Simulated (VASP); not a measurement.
Crystal: AgI.

```
I Ag
1.0
     0.00000    3.27909    3.27909
     3.27909    0.00000    3.27909
     3.27909    3.27909    0.00000
I Ag
1 1
Direct
  0.75000 0.75000 0.75000
  0.00000 0.00000 0.00000
```

Base run:

* Program: VASP 6.6.1
* Functional: LDA
* Potentials or basis: VASP PAW LDA potentials, release 64 (I, Ag)
* Cutoff: 500 eV
* k mesh: 7 × 7 × 7
* Occupations: fermi-dirac, width 0.05 eV
* Spin: no spin polarisation

Its results: band gap on the k mesh 1.09 eV; pressure -3.1 GPa.

Question: The run is repeated on the same cell with these changes: functional from LDA to PBE; potentials or basis from VASP PAW LDA potentials, release 64 (I, Ag) to VASP PAW PBE potentials, release 64 (I, Ag). What comes out?

Answer: Band gap on the k mesh 1.34 eV; pressure 0.9 GPa.

Caveats: spin-orbit coupling is left out, which moves the levels of the heavy elements; the cell stands under tension (at least some runs).

Wall-clock times with 2 atoms in the input: LDA single point, 32 s; PBE single point, 45 s. They ran on one MPI rank of Intel Xeon 8259CL. Launch command: `mpirun -np 1 vasp_std > vasp.out`. This isn't a like-for-like benchmark. The hosts were shared, so the times are rough.
